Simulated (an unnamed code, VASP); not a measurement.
C: VASP beside the unnamed code

```
C
1.0
     1.23250    0.71158    3.36139
    -1.23250    0.71158    3.36139
     0.00000   -1.42317    3.36139
C
2
Cartesian
  0.0000 0.0300 1.7750
  0.0000 -0.0300 8.3092
```

Change from the starting cell: mode 4 frozen in at +0.095 Å and mode 6 at +0.030 Å (largest displacements).

Alike in both runs: task single point; functional PBE; dispersion D3(BJ); k mesh 15 × 15 × 15; occupations gaussian, width 0.05 eV; no spin polarisation.

|  | VASP | unnamed code |
| --- | --- | --- |
| version | VASP 6.6.1 | unnamed code |
| potentials or method | VASP PAW PBE potentials, release 64 (C) | scalar-relativistic, plane waves, PAW |
| plane-wave cutoff (eV) | 520 | 520 |
| valence electrons in the cell | 8 | 8 |

|  | VASP | unnamed code | unnamed code less VASP |
| --- | --- | --- | --- |
| gap on the k mesh at the Fermi level (eV) | 0.21 | 0.21 | +0.001 |
| least direct gap on the mesh (eV) | 0.21 | 0.21 | +0.001 |
| pressure (GPa) | -0.1 | -0.5 | -0.42 |
| traceless stress, the component that is largest in VASP (GPa) | 6.97 | 6.59 | -0.376 |
| rms of the force components (eV/Å) | 2.393 | 2.395 | +0.0017 |

Atom by atom the forces differ by 0.008 eV/Å (rms over components).

How long it took:

- unnamed code: 3.1 s of wall time on 1 thread of an AMD EPYC 9R45 (Zen 5), started by `dft run input.yaml --threads 1 --pin off --max-ram 2048MiB --backend cpu --events-out ev --progress --plain --runs-dir out`.

Each run was timed once on a shared host, so it is rough. A run may also have computed things that aren't shown. The unnamed code was a development build.
